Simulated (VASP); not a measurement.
## MoS2: single point with PBE+D3(BJ)

**The experiment to reproduce.**

From “Multiwavelength excitation Raman Scattering Analysis of bulk and 2 dimensional MoS2: Vibrational properties of atomically thin MoS2 layers”, 2015, arxiv:1506.03228, for a bulk crystal of MoS2 at 300 K: band gap 1.3 eV (indirect).

Crystal: MoS2.

```
Mo S
1.0
     3.14930    0.00000    0.00000
    -1.57465    2.72737    0.00000
     0.00000    0.00000   12.08914
Mo S
2 4
Direct
  0.33333 0.66667 0.25000
  0.66667 0.33333 0.75000
  0.33333 0.66667 0.62048
  0.66667 0.33333 0.12048
  0.33333 0.66667 0.87952
  0.66667 0.33333 0.37952
```

- Program: VASP 6.6.1
- Task: single point
- Functional: PBE
- Dispersion: D3(BJ)
- Potentials or basis: VASP PAW PBE potentials, release 64 (Mo_sv, S)
- Cutoff: 520 eV
- k mesh: 12 × 12 × 3
- Occupations: gaussian, width 0.01 eV
- Spin: no spin polarisation

```json
{
  "Pressure": "-0.1 GPa",
  "Largest force": "0.013 eV/Å",
  "Band gap on the k mesh": "0.80 eV (least direct gap 1.70 eV)",
  "Dispersion energy per atom": "-0.438 eV"
}
```

Forces in eV/Å, atoms in the order of the input:
```
Mo   0.000  0.000  0.000
Mo   0.000  0.000  0.000
S    0.000  0.000  0.013
S    0.000  0.000  0.013
S    0.000  0.000 -0.013
S    0.000  0.000 -0.013
```

Levels at points of the mesh, in eV from the valence-band top:
| k point | band 23 | band 24 | band 25 | band 26 | band 27 | band 28 | band 29 | band 30 |
| --- | --- | --- | --- | --- | --- | --- | --- | --- |
| (0.00, 0.00, 0.00) | -2.15 | -1.27 | -1.11 | 0.00 | 2.09 | 2.09 | 2.13 | 2.13 |
| (0.50, 0.00, 0.00) | -1.78 | -1.52 | -1.49 | -1.33 | 1.62 | 1.68 | 1.99 | 2.31 |

Run time: 55 s on 1 thread of Intel(R) Xeon(R) 6975P-C (Granite Rapids) (shared host), peak memory 0.28 GiB.

A measured gap of MoS2 is 1.3 eV (indirect; 300 K; “Multiwavelength excitation Raman Scattering Analysis of bulk and 2 dimensional MoS2: Vibrational properties of atomically thin MoS2 layers”, 2015, arxiv:1506.03228); the calculated 0.80 eV misses it by -0.50 eV. Spin-orbit coupling on Mo is left out. The value is that of PBE+D3(BJ) on a finite k mesh, which can miss the band edges, without temperature or zero-point motion. Semilocal functionals fall short of measured gaps as a rule.
